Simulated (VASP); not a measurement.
# SrTl (P4/mmm) in VASP: further runs

SrTl is run at these levels: LDA; tasks: electric field gradients.

Program: VASP 6.6.1. These are calculated values, not measurements. Logs are shortened: lines on timing, memory, paths and dates and some standing lists are left out, and cuts for length are marked.

## (1) The cell of the first run

It takes space group P4/mmm (No. 123, tetragonal). Conventional cell: a = 4.032 Å, b = 4.032 Å, c = 4.072 Å, α = 90.00°, β = 90.00°, γ = 90.00°. Within 4.6 Å of Sr (site symmetry 4/mmm) lie 8 Tl at 3.50 Å and 6 Sr at 4.03 to 4.07 Å. Within 4.6 Å of Tl (site symmetry 4/mmm) lie 8 Sr at 3.50 Å and 6 Tl at 4.03 to 4.07 Å.

## (2) Electric field gradients, LDA (zz strain of +1 %)

The input, INCAR:

```
ALGO = Normal
EDIFF = 1E-8
ENCUT = 400
GGA_COMPAT = F
ISIF = 2
ISMEAR = -1
LASPH = T
LCHARG = F
LEFG = T
LREAL = F
LWAVE = F
NBANDS = 18
NELM = 120
PREC = Accurate
SIGMA = 0.05
```

The input, KPOINTS:

```
k-points
0
Gamma
  8 8 8
```

The input, POSCAR:

```
SrTl
1.0
    4.0320000000      0.0000000000      0.0000000000
    0.0000000000      4.0320000000      0.0000000000
    0.0000000000      0.0000000000      4.0723200000
Sr Tl
1 1
Direct
    0.0000000000      0.0000000000      0.0000000000
    0.5000000000      0.5000000000      0.5000000000
```

Potentials or basis: VASP PAW LDA potentials, release 64 (Sr_sv, Tl_d).

Command:

```sh
> cat potpaw_LDA.64/Sr_sv/POTCAR potpaw_LDA.64/Tl_d/POTCAR > POTCAR
> mpirun -np 1 vasp_std > vasp.out
```

OUTCAR:

```text
EDIFF = 1E-8
   ENCUT = 400
   ISIF = 2
   ISMEAR = -1
   LASPH = T
   LREAL = F
   NELM = 120
   PREC = Accurate

 ion  position               nearest neighbor table
   1  0.000  0.000  0.000-   2 3.50   2 3.50   2 3.50   2 3.50   2 3.50   2 3.50   2 3.50   2 3.50

   2  0.500  0.500  0.500-   1 3.50   1 3.50   1 3.50   1 3.50   1 3.50   1 3.50   1 3.50   1 3.50

  LATTYP: Found a simple tetragonal cell.
 ALAT       =     4.0320000000
 C/A-ratio  =     1.0100000000

  Lattice vectors:

 A1 = (   4.0320000000,   0.0000000000,   0.0000000000)
 A2 = (   0.0000000000,   4.0320000000,   0.0000000000)
 A3 = (   0.0000000000,   0.0000000000,   4.0723200000)

Analysis of symmetry for initial positions (statically):
=====================================================================
 Subroutine PRICEL returns:
 Original cell was already a primitive cell.

 Routine SETGRP: Setting up the symmetry group for a
 simple tetragonal supercell.

 Subroutine GETGRP returns: Found 16 space group operations
 (whereof 16 operations were pure point group operations)
 out of a pool of 16 trial point group operations.

The static configuration has the point symmetry D_4h.

Analysis of symmetry for dynamics (positions and initial velocities):
=====================================================================
 Subroutine PRICEL returns:
 Original cell was already a primitive cell.

 Routine SETGRP: Setting up the symmetry group for a
 simple tetragonal supercell.

 Subroutine GETGRP returns: Found 16 space group operations
 (whereof 16 operations were pure point group operations)
 out of a pool of 16 trial point group operations.

The dynamic configuration has the point symmetry D_4h.

 Subroutine INISYM returns: Found 16 space group operations
 (whereof 16 operations are pure point group operations),
 and found     1 'primitive' translations

----------------------------------------------------------------------------------------

                                     Primitive cell

  volume of cell :      66.2038

  direct lattice vectors                    reciprocal lattice vectors
     4.032000000  0.000000000  0.000000000     0.248015873  0.000000000  0.000000000
     0.000000000  4.032000000  0.000000000     0.000000000  0.248015873  0.000000000
     0.000000000  0.000000000  4.072320000     0.000000000  0.000000000  0.245560270

  length of vectors
     4.032000000  4.032000000  4.072320000     0.248015873  0.248015873  0.245560270

  position of ions in fractional coordinates (direct lattice)
     0.000000000  0.000000000  0.000000000
     0.500000000  0.500000000  0.500000000

  ion indices of the primitive-cell ions
   primitive index   ion index
                 1           1
                 2           2

----------------------------------------------------------------------------------------

 KPOINTS: k-points

Automatic generation of k-mesh.
 Grid dimensions read from file:
 generate k-points for:    8    8    8

 Generating k-lattice:

  Cartesian coordinates                     Fractional coordinates (reciprocal lattice)
     0.031001984  0.000000000  0.000000000     0.125000000  0.000000000  0.000000000
     0.000000000  0.031001984  0.000000000     0.000000000  0.125000000  0.000000000
     0.000000000  0.000000000  0.030695034     0.000000000  0.000000000  0.125000000

  Length of vectors
     0.031001984  0.031001984  0.030695034

  Shift w.r.t. Gamma in fractional coordinates (k-lattice)
     0.000000000  0.000000000  0.000000000

 Subroutine IBZKPT returns following result:
 ===========================================

 Found     75 irreducible k-points:

 Following reciprocal coordinates:
            Coordinates               Weight
  0.000000  0.000000  0.000000      1.000000
  0.125000  0.000000  0.000000      4.000000
  0.250000  0.000000  0.000000      4.000000
  0.375000  0.000000  0.000000      4.000000
  0.500000  0.000000  0.000000      2.000000
  0.125000  0.125000  0.000000      4.000000
[... 16 lines left out ...]
  0.375000  0.125000  0.125000     16.000000
  0.500000  0.125000  0.125000      8.000000
 [... further k-points ...]
   k-points           NKPTS =     75   k-points in BZ     NKDIM =     75   number of bands    NBANDS=     18
   number of dos      NEDOS =    301   number of ions     NIONS =      2
   total plane-waves  NPLWV =  21952
   dimension x,y,z NGX =    28 NGY =   28 NGZ =   28
   dimension x,y,z NGXF=    56 NGYF=   56 NGZF=   56
   ions per type =               1   1
   NGX,Y,Z   is equivalent  to a cutoff of  11.54, 11.54, 11.43 a.u.
   NGXF,Y,Z  is equivalent  to a cutoff of  23.09, 23.09, 22.86 a.u.
 SYSTEM =  unknown system
   PREC   = accura    normal or accurate (medium, high low for compatibility)
   ISTART =      0    job   : 0-new  1-cont  2-samecut
   ICHARG =      2    charge: 1-file 2-atom 10-const
   ISPIN  =      1    spin polarized calculation?
   LNONCOLLINEAR =      F non collinear calculations
   LSORBIT =      F    spin-orbit coupling
   LASPH  =      T    aspherical Exc in radial PAW
   ENCUT  =  400.0 eV  29.40 Ry    5.42 a.u.   6.58  6.58  6.64*2*pi/ulx,y,z
   NELM   =    120;   NELMIN=  2; NELMDL= -5     # of ELM steps
   EDIFF  = 0.1E-07   stopping-criterion for ELM
   LREAL  =      F    real-space projection
   EDIFFG = 0.1E-06   stopping-criterion for IOM
   NSW    =      0    number of steps for IOM
   IBRION =     -1    ionic relax: 0-MD 1-quasi-New 2-CG
   NFREE  =      0    steps in history (QN), initial steepest desc. (CG)
   ISIF   =      2    stress and relaxation
   ISYM   =      2    0-nonsym 1-usesym 2-fastsym
   POTIM  = 0.5000    time-step for ionic-motion
   TEBEG  =    0.0;   TEEND  =   0.0 temperature during run
   PSTRESS=    0.0 pullay stress
   NELECT =      23.0000    total number of electrons
   NUPDOWN=      -1.0000    fix difference up-down
   EMIN   =  10.00;   EMAX   =-10.00  energy-range for DOS
   EFERMI =   0.00;   METHOD = LEGACY
   ISMEAR =    -1;   SIGMA  =   0.05  broadening in eV -4-tet -1-fermi 0-gaus
   EFERMI_NEDOS =   21; number of points for ismear=-14 and -15
   IALGO  =     38    algorithm
   IMIX   =      4    mixing-type and parameters
     AMIX     =   0.40;   BMIX     =  1.00
     AMIX_MAG =   1.60;   BMIX_MAG =  1.00
  volume/ion in A,a.u.               =      33.10       223.38
  Fermi-wavevector in a.u.,A,eV,Ry     =   1.150862  2.174813 18.020680  1.324483
  Thomas-Fermi vector in A             =   2.287523
   LORBIT       =      0    0 simple, 1 ext, 2 COOP (PROOUT), +10 PAW based schemes
   GGA     = CA    functional components
   LHFCALC =     F    Hartree Fock is set to
   AEXX    =    0.0000 exact exchange contribution
   IVDW    =     0    specifies the selected vdW correction
   LEPSILON=     F    determine dielectric tensor
   LRPA    =     F    only Hartree local field effects (RPA)
 non-spin polarized calculation
  energy-cutoff  :      400.00
  volume of cell :       66.20
 maximum number of plane-waves:      1222
 NGX is ok and might be reduce to    28

 number of electron      22.9999994 magnetization

 Free energy of the ion-electron system (eV)
  ---------------------------------------------------
  ext. energy  EPLUGINS =         0.00000000
  ---------------------------------------------------
  free energy    TOTEN  =        -5.86059215 eV

  energy without entropy =       -5.84685012  energy(sigma->0) =       -5.85372114

 E-fermi :   4.1500     XC(G=0):  -9.5484

 val. band max:        4.1083559537   @ k =   0.2500   0.2500   0.0000
 cond. band min:       4.1755071179   @ k =   0.3750   0.1250   0.2500
 fundamental gap:      0.0671511642
 Fermi energy:         4.1500391151

 k-point     1 :       0.0000    0.0000    0.0000
  band No.  band energies     occupation
      1     -31.4774      2.00000
      2     -13.5296      2.00000
      3     -13.5234      2.00000
      4     -13.5234      2.00000
      5      -7.2747      2.00000
      6      -7.2682      2.00000
[... 10 lines left out ...]
     17       9.1329      0.00000
     18       9.1340      0.00000
[... 463 lines left out ...]
 k-point    24 :       0.5000    0.1250    0.1250
  band No.  band energies     occupation
      1     -31.4629      2.00000
      2     -13.7430      2.00000
      3     -13.5393      2.00000
      4     -13.5356      2.00000
      5      -7.2226      2.00000
      6      -7.2075      2.00000
[... 10 lines left out ...]
     17      10.1002      0.00000
     18      11.3381      0.00000

 [... further k-points ...]

------------------------ aborting loop because EDIFF is reached ----------------------------------------

  FORCE on cell =-STRESS in cart. coord.  units (eV):
  Direction    XX          YY          ZZ          XY          YZ          ZX
  --------------------------------------------------------------------------------------
  -------------------------------------------------------------------------------------
  Total       -0.8281010     -0.8281010     -0.8976050      0.0000000      0.0000000      0.0000000
  in kB      -20.0406111    -20.0406111    -21.7226549      0.0000000      0.0000000      0.0000000
  external PRESSURE =     -20.6012924 kB  Pullay stress =       0.0000000 kB

 VOLUME and BASIS-vectors are now :
 -----------------------------------------------------------------------------
  energy-cutoff  :      400.00
  volume of cell :       66.20
      direct lattice vectors                 reciprocal lattice vectors
     4.032000000  0.000000000  0.000000000     0.248015873  0.000000000  0.000000000
     0.000000000  4.032000000  0.000000000     0.000000000  0.248015873  0.000000000
     0.000000000  0.000000000  4.072320000     0.000000000  0.000000000  0.245560270

 POSITION                                       TOTAL-FORCE (eV/Angst)
 -----------------------------------------------------------------------------------
      0.00000      0.00000      0.00000         0.000000      0.000000      0.000000
      2.01600      2.01600      2.03616         0.000000      0.000000      0.000000
 -----------------------------------------------------------------------------------
    total drift:                                0.000000      0.000000      0.000000

  FREE ENERGIE OF THE ION-ELECTRON SYSTEM (eV)
  ---------------------------------------------------
  free  energy   TOTEN  =        -5.8605921494 eV

  energy  without entropy=       -5.8468501213  energy(sigma->0) =       -5.85372114

 Electric field gradients (V/A^2)
---------------------------------------------------------------------
 ion       V_xx      V_yy      V_zz      V_xy      V_xz      V_yz
---------------------------------------------------------------------
   1       0.487     0.487    -0.974    -0.000     0.000    -0.000
   2       5.464     5.464   -10.927     0.000    -0.000     0.000
---------------------------------------------------------------------

 Electric field gradients after diagonalization (V/A^2)
 (convention: |V_zz| > |V_xx| > |V_yy|)
----------------------------------------------------------------------
 ion       V_xx      V_yy      V_zz     asymmetry (V_yy - V_xx)/ V_zz
----------------------------------------------------------------------
   1       0.487     0.487    -0.974       0.000
   2       5.464     5.464   -10.927       0.000
----------------------------------------------------------------------

           NMR quadrupolar parameters

 Cq : quadrupolar parameter    Cq=e*Q*V_zz/h
 eta: asymmetry parameters     (V_yy - V_xx)/ V_zz
 Q  : nuclear electric quadrupole moment in mb (millibarn)
----------------------------------------------------------------------
 ion       Cq(MHz)       eta       Q (mb)
----------------------------------------------------------------------
   1      -0.002       0.000       1.000
   2      -0.026       0.000       1.000
----------------------------------------------------------------------
```

It took 39 s on 1 thread of Intel Xeon 8481C, shared host; peak memory 0.18 GiB.

Results:

| Quantity | Value |
| --- | --- |
| Free energy | -5.8606 eV |
| Pressure | -2.1 GPa |
| Band gap on the k mesh | zero (an odd number of electrons rules out a gap without spin polarisation) |
| Largest electric field gradient by atom | Sr -1.0; Tl -10.9 V/Å² |

Levels at points of the mesh, in eV from the Fermi level:
| k point | band 7 | band 8 | band 9 | band 10 | band 11 | band 12 | band 13 | band 14 | band 15 | band 16 |
| --- | --- | --- | --- | --- | --- | --- | --- | --- | --- | --- |
| (0.00, 0.00, 0.00) | -11.31 | -11.31 | -11.30 | -7.86 | 1.22 | 1.23 | 2.75 | 2.91 | 2.91 | 4.27 |
| (0.50, 0.00, 0.00) | -11.33 | -11.30 | -11.27 | -6.35 | -2.95 | 1.50 | 1.60 | 1.63 | 4.98 | 5.89 |
| (0.50, 0.50, 0.00) | -11.36 | -11.34 | -11.18 | -5.94 | -0.77 | -0.77 | 0.97 | 3.62 | 3.62 | 4.47 |
| (0.00, 0.00, 0.50) | -11.33 | -11.30 | -11.27 | -6.40 | -2.97 | 1.57 | 1.62 | 1.62 | 5.02 | 5.74 |
| (0.50, 0.00, 0.50) | -11.36 | -11.35 | -11.18 | -5.99 | -0.82 | -0.77 | 0.92 | 3.67 | 3.72 | 4.57 |
| (0.50, 0.50, 0.50) | -11.36 | -11.18 | -11.17 | -4.73 | -1.42 | -1.42 | -1.42 | 4.37 | 4.39 | 4.39 |

Electric field gradients, principal values (V/Å²):
```tsv
atom	least	middle	greatest (by size)
1 Sr	0.487	0.487	-0.974
2 Tl	5.464	5.464	-10.927
```

Caveat: the cell differs from its parent crystal (zz strain of +1 %); without QUAD_EFG the Cq values of the log hold for a quadrupole moment of 1 mb, not for the nuclei; spin-orbit coupling is left out, which moves the levels of the heavy elements.

## (3) Electric field gradients, LDA (zz strain of +1 %)

The input, INCAR:

```
SYSTEM = SrTl
PREC = Accurate ; ENCUT = 400
EDIFF = 1E-8 ; ISMEAR = -1
SIGMA = 0.05 ; LREAL = .FALSE.
LASPH = .TRUE. ; NELM = 120
ALGO = Normal ; ISIF = 2
LWAVE = .FALSE. ; LCHARG = .FALSE.
LEFG = .TRUE. ; NBANDS = 18
GGA_COMPAT = .FALSE.
```

The input, KPOINTS:

```
regular mesh
0
G
  8 8 8
  0 0 0
```

POSCAR is that of step 2.

Potentials or basis: VASP PAW LDA potentials, release 64 (Sr_sv, Tl_d).

Command:

```sh
> cat potpaw_LDA.64/Sr_sv/POTCAR potpaw_LDA.64/Tl_d/POTCAR > POTCAR
> mpirun -np 1 vasp_std > vasp.out
```

OUTCAR:

```text
SYSTEM = SrTl
   PREC = Accurate
   ENCUT = 400
   EDIFF = 1E-8
   ISMEAR = -1
   LREAL = .FALSE.
   LASPH = .TRUE.
   NELM = 120
   ISIF = 2

 ion  position               nearest neighbor table
   1  0.000  0.000  0.000-   2 3.50   2 3.50   2 3.50   2 3.50   2 3.50   2 3.50   2 3.50   2 3.50

   2  0.500  0.500  0.500-   1 3.50   1 3.50   1 3.50   1 3.50   1 3.50   1 3.50   1 3.50   1 3.50

  LATTYP: Found a simple tetragonal cell.
 ALAT       =     4.0320000000
 C/A-ratio  =     1.0100000000

  Lattice vectors:

 A1 = (   4.0320000000,   0.0000000000,   0.0000000000)
[... 717 lines left out ...]
  ---------------------------------------------------
  free  energy   TOTEN  =        -5.8605921494 eV

  energy  without entropy=       -5.8468501213  energy(sigma->0) =       -5.85372114

 Electric field gradients (V/A^2)
---------------------------------------------------------------------
 ion       V_xx      V_yy      V_zz      V_xy      V_xz      V_yz
---------------------------------------------------------------------
   1       0.487     0.487    -0.974    -0.000     0.000    -0.000
   2       5.464     5.464   -10.927     0.000    -0.000     0.000
---------------------------------------------------------------------

 Electric field gradients after diagonalization (V/A^2)
 (convention: |V_zz| > |V_xx| > |V_yy|)
----------------------------------------------------------------------
 ion       V_xx      V_yy      V_zz     asymmetry (V_yy - V_xx)/ V_zz
----------------------------------------------------------------------
   1       0.487     0.487    -0.974       0.000
   2       5.464     5.464   -10.927       0.000
----------------------------------------------------------------------

           NMR quadrupolar parameters

 Cq : quadrupolar parameter    Cq=e*Q*V_zz/h
 eta: asymmetry parameters     (V_yy - V_xx)/ V_zz
 Q  : nuclear electric quadrupole moment in mb (millibarn)
----------------------------------------------------------------------
 ion       Cq(MHz)       eta       Q (mb)
----------------------------------------------------------------------
   1      -0.002       0.000       1.000
   2      -0.026       0.000       1.000
----------------------------------------------------------------------
```

OSZICAR:

```text
N       E                     dE             d eps       ncg     rms          rms(c)
DAV:   1     0.967434410450E+02    0.96743E+02   -0.10230E+04  2716   0.950E+02
DAV:   2    -0.296041970165E+01   -0.99704E+02   -0.97980E+02  3166   0.230E+02
DAV:   3    -0.590169623628E+01   -0.29413E+01   -0.29233E+01  4170   0.317E+01
DAV:   4    -0.595050004802E+01   -0.48804E-01   -0.48735E-01  3422   0.341E+00
DAV:   5    -0.595119441677E+01   -0.69437E-03   -0.69405E-03  3738   0.380E-01    0.165E+01
DAV:   6    -0.587937562078E+01    0.71819E-01   -0.14405E-01  2962   0.268E+00    0.917E+00
DAV:   7    -0.586205068462E+01    0.17325E-01   -0.67097E-02  3170   0.209E+00    0.772E-01
DAV:   8    -0.586050489557E+01    0.15458E-02   -0.12537E-02  3930   0.649E-01    0.114E-01
DAV:   9    -0.586056641177E+01   -0.61516E-04   -0.31501E-04  3142   0.917E-02    0.655E-02
DAV:  10    -0.586059228140E+01   -0.25870E-04   -0.34210E-05  3736   0.375E-02    0.730E-03
DAV:  11    -0.586059214195E+01    0.13945E-06   -0.77758E-07  3322   0.584E-03    0.509E-03
DAV:  12    -0.586059214458E+01   -0.26344E-08   -0.39506E-07  4304   0.257E-03    0.105E-03
DAV:  13    -0.586059214940E+01   -0.48212E-08   -0.23075E-08  2630   0.105E-03
   1 F= -.58605921E+01 E0= -.58537211E+01  d E =-.137420E-01
```

It took 37 s on 1 thread of Intel Xeon 8481C, shared host; peak memory 0.19 GiB.

Results:

```yaml
Free_energy: -5.8606 eV
Pressure: -2.1 GPa
Band_gap_on_the_k_mesh: zero (an odd number of electrons rules out a gap without spin polarisation)
Largest_electric_field_gradient_by_atom: Sr -1.0; Tl -10.9 V/Å²
```

Stress tensor (GPa, compression positive):
```
-2.00  0.00  0.00
 0.00 -2.00  0.00
 0.00  0.00 -2.17
```

Levels at points of the mesh, in eV from the Fermi level:
```tsv
k point	band 8	band 9	band 10	band 11	band 12	band 13	band 14	band 15
(0.00, 0.00, 0.00)	-11.31	-11.30	-7.86	1.22	1.23	2.75	2.91	2.91
(0.50, 0.00, 0.00)	-11.30	-11.27	-6.35	-2.95	1.50	1.60	1.63	4.98
(0.50, 0.50, 0.00)	-11.34	-11.18	-5.94	-0.77	-0.77	0.97	3.62	3.62
(0.00, 0.00, 0.50)	-11.30	-11.27	-6.40	-2.97	1.57	1.62	1.62	5.02
(0.50, 0.00, 0.50)	-11.35	-11.18	-5.99	-0.82	-0.77	0.92	3.67	3.72
(0.50, 0.50, 0.50)	-11.18	-11.17	-4.73	-1.42	-1.42	-1.42	4.37	4.39
```

Electric field gradients, principal values (V/Å²):
```
atom  least  middle  greatest (by size)
1 Sr  0.487   0.487              -0.974
2 Tl  5.464   5.464             -10.927
```

Caveat: the cell differs from its parent crystal (zz strain of +1 %); without QUAD_EFG the Cq values of the log hold for a quadrupole moment of 1 mb, not for the nuclei; spin-orbit coupling is left out, which moves the levels of the heavy elements.

The gap in the log of VASP goes by the Fermi energy; the results here count the filled bands.